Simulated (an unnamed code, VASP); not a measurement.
Hf2S in VASP and in the unnamed code

```
CELL_PARAMETERS angstrom
3.37427 0.00000 0.00000
-1.68714 2.92221 0.00000
0.00000 0.00000 11.71741
ATOMIC_POSITIONS crystal
Hf 0.66667 0.33333 0.89981
Hf 0.33333 0.66667 0.39981
Hf 0.66667 0.33333 0.60019
Hf 0.33333 0.66667 0.10019
S 0.00000 0.00000 0.75000
S 0.00000 0.00000 0.25000
```

Alike in both runs: task single point; functional PBEsol; k mesh 18 × 18 × 4; occupations gaussian, width 0.1 eV; no spin polarisation.

|  | VASP | unnamed code |
| --- | --- | --- |
| version | VASP 6.6.1 | unnamed code |
| potentials or method | VASP PAW PBE potentials, release 64 (Hf_pv, S) | scalar-relativistic, plane waves, PAW |
| plane-wave cutoff (eV) | 520 | 420 |
| valence electrons in the cell | 52 | 116 |

```tsv
	VASP	unnamed code	unnamed code less VASP
gap on the k mesh at the Fermi level (eV)	none	none	-
pressure (GPa)	-3.3	-2.8	+0.46
traceless stress, the component that is largest in VASP (GPa)	0.34	0.34	+0.001
rms of the force components (eV/Å)	0.093	0.091	-0.0022
```

VASP's potentials were made for PBE, not for PBEsol. Atom by atom the forces differ by 0.002 eV/Å (rms over components). A gap of «none» marks a metal or a gap that the smearing closes. With one functional, cell and mesh, what is left measures potentials, basis and numerics. VASP's potentials hold 52 valence electrons a cell and the unnamed code's 116, so a difference there can come from the potentials and not from the codes.

Spin-orbit coupling is off throughout.

Cost of the runs:

- unnamed code: 16 s of wall time on 1 thread of an AMD EPYC 9R45 (Zen 5), started by `dft run input.yaml --threads 1 --pin off --max-ram 2560MiB --backend cpu --events-out ev --progress --plain --runs-dir out`.

Each time is that of a single run on a shared host, so it is rough. A run may also have computed things that aren't shown. The unnamed code was a development build. These times show the scale of the cost.
